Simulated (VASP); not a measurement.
# ScSi2 (P6/mmm) in VASP: further runs

ScSi2 is run at these levels: PBE, PBE+D3(BJ); tasks: relaxation of shape and atoms at fixed volume, single point.

All numbers are computed with VASP 6.6.1; they aren't measurements. Logs are shortened: lines on timing, memory, paths and dates and some standing lists are left out, and cuts for length are marked.

## Step 1: The cell of the first run

The structure is hexagonal, space group P6/mmm (No. 191). Conventional cell: a = 3.631 Å, b = 3.631 Å, c = 3.932 Å, α = 90.00°, β = 90.00°, γ = 120.00°. Within 4.0 Å of Sc (site symmetry 6/mmm) lie 12 Si at 2.87 Å and 8 Sc at 3.63 to 3.93 Å. Si (site symmetry -6m2) has 3 Si at 2.10 Å and 6 Sc at 2.87 Å within 2.9 Å.

## Step 2: Relaxation of shape and atoms at fixed volume, PBE

File INCAR:

```
SYSTEM = ScSi2
PREC = Accurate
ENCUT = 500
EDIFF = 1E-7
ISMEAR = 0
SIGMA = 0.05
LREAL = .FALSE.
LASPH = .TRUE.
NELM = 120
ALGO = Normal
ISIF = 4
LWAVE = .FALSE.
LCHARG = .FALSE.
GGA = PE
IBRION = 2
NSW = 60
EDIFFG = -0.015
GGA_COMPAT = .FALSE.
NELMIN = 4
```

File KPOINTS:

```
regular mesh
0
G
  8 8 6
  0 0 0
```

File POSCAR:

```
ScSi2
1.0
    3.6311710375      0.0000000000      0.0000000000
   -1.8155855187      3.1446863639      0.0000000000
    0.0000000000      0.0000000000      3.9316942444
Sc Si
1 2
Direct
    0.0000000000      0.0000000000      0.0000000000
    0.3333333333      0.6666666667      0.5000000000
    0.6666666667      0.3333333333      0.5000000000
```

Potentials or basis: VASP PAW PBE potentials, release 64 (Sc_sv, Si).

The run is started by

```sh
$ cat potpaw_PBE.64/Sc_sv/POTCAR potpaw_PBE.64/Si/POTCAR > POTCAR
$ mpirun -np 1 vasp_std > vasp.out
```

OUTCAR:

```text
SYSTEM = ScSi2
   PREC = Accurate
   ENCUT = 500
   EDIFF = 1E-7
   ISMEAR = 0
   LREAL = .FALSE.
   LASPH = .TRUE.
   NELM = 120
   ISIF = 4
   GGA = PE
   IBRION = 2
   NSW = 60
   EDIFFG = -0.015
   NELMIN = 4

 ion  position               nearest neighbor table
   1  0.000  0.000  0.000-   2 2.87   3 2.87   2 2.87   3 2.87   2 2.87   2 2.87   3 2.87   3 2.87
                             3 2.87   3 2.87   2 2.87   2 2.87
   2  0.333  0.667  0.500-   3 2.10   3 2.10   3 2.10   1 2.87   1 2.87   1 2.87   1 2.87   1 2.87
                             1 2.87
   3  0.667  0.333  0.500-   2 2.10   2 2.10   2 2.10   1 2.87   1 2.87   1 2.87   1 2.87   1 2.87
                             1 2.87

  LATTYP: Found a hexagonal cell.
 ALAT       =     3.6311710375
 C/A-ratio  =     1.0827620632

  Lattice vectors:

 A1 = (   3.6311710375,   0.0000000000,   0.0000000000)
 A2 = (  -1.8155855187,   3.1446863639,   0.0000000000)
 A3 = (   0.0000000000,   0.0000000000,   3.9316942444)

Analysis of symmetry for initial positions (statically):
=====================================================================
 Subroutine PRICEL returns:
 Original cell was already a primitive cell.

 Routine SETGRP: Setting up the symmetry group for a
 hexagonal supercell.

 Subroutine GETGRP returns: Found 24 space group operations
 (whereof 24 operations were pure point group operations)
 out of a pool of 24 trial point group operations.

The static configuration has the point symmetry D_6h.

Analysis of symmetry for dynamics (positions and initial velocities):
=====================================================================
 Subroutine PRICEL returns:
 Original cell was already a primitive cell.

 Routine SETGRP: Setting up the symmetry group for a
 hexagonal supercell.

 Subroutine GETGRP returns: Found 24 space group operations
 (whereof 24 operations were pure point group operations)
 out of a pool of 24 trial point group operations.

The dynamic configuration has the point symmetry D_6h.

 Subroutine INISYM returns: Found 24 space group operations
 (whereof 24 operations are pure point group operations),
 and found     1 'primitive' translations

----------------------------------------------------------------------------------------

                                     Primitive cell

  volume of cell :      44.8956

  direct lattice vectors                    reciprocal lattice vectors
     3.631171038  0.000000000  0.000000000     0.275393252  0.158998368  0.000000000
    -1.815585519  3.144686364  0.000000000     0.000000000  0.317996736  0.000000000
     0.000000000  0.000000000  3.931694244     0.000000000  0.000000000  0.254343277

  length of vectors
[... 111 lines left out ...]
   AEXX    =    0.0000 exact exchange contribution
   IVDW    =     0    specifies the selected vdW correction
   LEPSILON=     F    determine dielectric tensor
   LRPA    =     F    only Hartree local field effects (RPA)
 conjugate gradient relaxation of ions
 non-spin polarized calculation
 Gauss-broadening in eV      SIGMA  =   0.05
  energy-cutoff  :      500.00
  volume of cell :       44.90
 maximum number of plane-waves:      1178
 NGX is ok and might be reduce to    28

--------------------------------------- Ionic step        1  -------------------------------------------

 number of electron      19.0000002 magnetization

 Free energy of the ion-electron system (eV)
  ---------------------------------------------------
  ext. energy  EPLUGINS =         0.00000000
  ---------------------------------------------------
  free energy    TOTEN  =       -17.17759515 eV

  energy without entropy =      -17.17517475  energy(sigma->0) =      -17.17638495

------------------------ aborting loop because EDIFF is reached ----------------------------------------

  FORCE on cell =-STRESS in cart. coord.  units (eV):
  Direction    XX          YY          ZZ          XY          YZ          ZX
  --------------------------------------------------------------------------------------
  -------------------------------------------------------------------------------------
  Total       11.4323911     11.4323911     -0.2767856      0.0000000      0.0000000     -0.0000000
  in kB      407.9847001    407.9847001     -9.8775749      0.0000000      0.0000000     -0.0000000
  external PRESSURE =     268.6972751 kB  Pullay stress =       0.0000000 kB
[... 61 lines left out ...]
--------------------------------------- Ionic step        3  -------------------------------------------

 number of electron      19.0000001 magnetization

 Free energy of the ion-electron system (eV)
  ---------------------------------------------------
  ext. energy  EPLUGINS =         0.00000000
  ---------------------------------------------------
  free energy    TOTEN  =       -17.93570389 eV

  energy without entropy =      -17.93258491  energy(sigma->0) =      -17.93414440

 E-fermi :   9.2443     XC(G=0): -11.3062

 val. band max:        9.2247929307   @ k =   0.3750   0.1250   0.3333
 cond. band min:       9.2541194701   @ k =   0.2500   0.2500   0.1667
 fundamental gap:      0.0293265394
 Fermi energy:         9.2443354652

 k-point     1 :       0.0000    0.0000    0.0000
  band No.  band energies     occupation
      1     -40.1513      2.00000
      2     -18.8630      2.00000
      3     -18.8630      2.00000
      4     -18.7482      2.00000
      5      -4.1257      2.00000
      6       5.0414      2.00000
      7       5.0414      2.00000
      8       7.7469      2.00000
      9       8.0228      2.00000
     10       8.0785      2.00000
     11       9.7403      0.00000
     12       9.7403      0.00000
     13      11.2023      0.00000
[... 354 lines left out ...]
  band No.  band energies     occupation
      1     -40.1358      2.00000
      2     -18.9074      2.00000
      3     -18.8844      2.00000
      4     -18.8604      2.00000
      5      -1.7014      2.00000
      6       1.4223      2.00000
      7       4.4951      2.00000
      8       4.6300      2.00000
      9       6.5527      2.00000
     10       8.6631      2.00000
     11      10.2929      0.00000
     12      11.9246      0.00000
     13      12.0371      0.00000

 [... further k-points ...]

------------------------ aborting loop because EDIFF is reached ----------------------------------------

  FORCE on cell =-STRESS in cart. coord.  units (eV):
  Direction    XX          YY          ZZ          XY          YZ          ZX
  --------------------------------------------------------------------------------------
  -------------------------------------------------------------------------------------
  Total        4.0633919      4.0633919      4.1191125      0.0000000      0.0000000      0.0000000
  in kB      145.0091862    145.0091862    146.9976704      0.0000000      0.0000000      0.0000000
  external PRESSURE =     145.6720142 kB  Pullay stress =       0.0000000 kB
[... 18 lines left out ...]
  FREE ENERGIE OF THE ION-ELECTRON SYSTEM (eV)
  ---------------------------------------------------
  free  energy   TOTEN  =       -17.9357038916 eV

  energy  without entropy=      -17.9325849110  energy(sigma->0) =      -17.93414440

 reached required accuracy - stopping structural energy minimisation
```

OSZICAR:

```text
N       E                     dE             d eps       ncg     rms          rms(c)
DAV:   1     0.135778788151E+03    0.13578E+03   -0.80889E+03  1048   0.134E+03
DAV:   2    -0.868814082155E+01   -0.14447E+03   -0.14214E+03  1063   0.413E+02
DAV:   3    -0.192309801708E+02   -0.10543E+02   -0.10186E+02  1731   0.941E+01
[... 28 lines left out ...]
DAV:   4    -0.179357284507E+02    0.10459E-02   -0.20174E-03  1711   0.609E-01    0.574E-02
DAV:   5    -0.179357054165E+02    0.23034E-04   -0.15181E-04  1431   0.135E-01    0.132E-02
DAV:   6    -0.179357039651E+02    0.14514E-05   -0.89947E-06  1618   0.422E-02    0.346E-03
DAV:   7    -0.179357038630E+02    0.10211E-06   -0.64506E-07  1445   0.102E-02    0.905E-04
DAV:   8    -0.179357038916E+02   -0.28612E-07   -0.12331E-07   775   0.476E-03
   3 F= -.17935704E+02 E0= -.17934144E+02  d E =-.758109E+00
```

It took 93 s on 1 thread of Intel Xeon 8481C, shared host; peak memory 0.17 GiB.

What came out:

```
Free energy               : -17.9357 eV
Energy gained by relaxing : 252.7 meV/atom
Ionic steps               : 3
Pressure after relaxing   : 14.6 GPa
Band gap on the k mesh    : zero (an odd number of electrons rules out a gap without spin polarisation)
```

Step by step:
```tsv
step	energy change (eV)	largest force (eV/Å)	pressure (GPa)	volume (Å³)
1	0.0000	0.0000	26.87	44.90
2	-0.7450	0.0000	15.62	44.90
3	-0.7581	0.0000	14.57	44.90
```

Final structure:
```yaml
crystal:
  lattice:
    - [3.91347, 0.00000, 0.00000]
    - [-1.95674, 3.38917, 0.00000]
    - [0.00000, 0.00000, 3.38492]
  atoms:
    - { symbol: Sc, position: [0.00000, 0.00000, 0.00000] }
    - { symbol: Si, position: [0.33333, 0.66667, 0.50000] }
    - { symbol: Si, position: [0.66667, 0.33333, 0.50000] }
```

Caveat: an odd number of electrons without spin polarisation forces a metal; a magnetic or distorted state may lie lower.

## Step 3: Single point, PBE+D3(BJ) (16.93 Å³/atom)

This run uses another cell than the first one, of 16.93 Å³/atom.

File INCAR:

```
SYSTEM = ScSi2
PREC = Accurate
ENCUT = 500
EDIFF = 1E-6
ISMEAR = 0
SIGMA = 0.05
LREAL = .FALSE.
LASPH = .TRUE.
NELM = 120
ALGO = Normal
ISIF = 2
LWAVE = .FALSE.
LCHARG = .TRUE.
GGA = PE
IVDW = 12
LELF = .TRUE.
LVHAR = .TRUE.
NBANDS = 16
GGA_COMPAT = .FALSE.
```

File KPOINTS:

```
Automatic mesh
0
G
  8 8 6
  0 0 0
```

File POSCAR:

```
ScSi2
1.0
    4.0408116453      0.0000000000      0.0000000000
   -2.0204058227      3.4994455368      0.0000000000
    0.0000000000      0.0000000000      3.5908723747
Sc Si
1 2
Direct
    0.0000000000      0.0000000000      0.0000000000
    0.3333333333      0.6666666667      0.5000000000
    0.6666666667      0.3333333333      0.5000000000
```

Potentials or basis: VASP PAW PBE potentials, release 64 (Sc_sv, Si).

The run is started by

```sh
$ cat potpaw_PBE.64/Sc_sv/POTCAR potpaw_PBE.64/Si/POTCAR > POTCAR
$ mpirun -np 1 vasp_std > vasp.out
```

Run time: 41 s. Hardware: 1 thread of Intel Xeon (Emerald Rapids), shared host; peak memory 0.19 GiB.

The run converged. Its results:

| Quantity | Value |
| --- | --- |
| Free energy | -19.4705 eV |
| Pressure | -4.2 GPa |
| Band gap on the k mesh | zero (an odd number of electrons rules out a gap without spin polarisation) |
| Dispersion energy per atom | -0.429 eV |

Stress tensor (GPa, compression positive):
```
-4.51  0.00  0.00
 0.00 -4.51  0.00
 0.00  0.00 -3.60
```

Levels at points of the mesh, in eV from the Fermi level:
| k point | band 7 | band 8 | band 9 | band 10 | band 11 | band 12 | band 13 | band 14 |
| --- | --- | --- | --- | --- | --- | --- | --- | --- |
| (0.00, 0.00, 0.00) | -3.67 | -1.49 | -1.32 | -1.11 | 0.62 | 0.62 | 1.73 | 1.73 |
| (0.50, 0.00, 0.00) | -4.31 | -2.77 | -1.53 | 1.25 | 1.61 | 1.83 | 1.88 | 2.89 |
| (0.00, 0.00, 0.50) | -2.41 | -2.41 | -1.38 | -1.38 | 0.21 | 0.21 | 0.35 | 2.42 |
| (0.50, 0.00, 0.50) | -4.50 | -4.11 | -3.57 | -0.43 | 2.08 | 2.29 | 2.97 | 3.08 |

Caveat: three body term missing; the cell stands under tension; an odd number of electrons without spin polarisation forces a metal; a magnetic or distorted state may lie lower.

The gap in the log of VASP goes by the Fermi energy; the results here count the filled bands.